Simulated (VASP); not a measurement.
Ir, 1 atom in the cell. The structure is cubic, space group Fm-3m (No. 225). The conventional cell has a = 3.812 Å, b = 3.812 Å, c = 3.812 Å, α = 90.00°, β = 90.00°, γ = 90.00°. Within 3.6 Å of Ir (site symmetry m-3m) lie 12 Ir at 2.70 Å. 

| Property | Result |
| --- | --- |
| Program | VASP 6.6.1 |
| Task | single point |
| Functional | LDA |
| Potentials or basis | VASP PAW LDA potentials, release 64 (Ir) |
| Cutoff | 500 eV |
| k mesh | 17 × 17 × 17 |
| Occupations | fermi-dirac, width 0.1 eV |
| Spin | no spin polarisation |
| Dipole correction | no |
| Further INCAR settings | ALGO = Normal; EDIFF = 1e-06; NBANDS = 10 |

Potentials or basis: VASP PAW LDA potentials, release 64 (Ir).

Run with:

```console
$ cat potpaw_LDA.64/Ir/POTCAR > POTCAR
$ mpirun -np 1 vasp_std > vasp.out
```

Hardware: 1 thread of Intel Xeon 8259CL, with other jobs on the host.

Problem. How long does it take, and how much memory?

Solution. It took 28 s on 1 thread of Intel Xeon 8259CL (shared host), peak memory 0.14 GiB. Counts: scf iterations 11, k points 165.
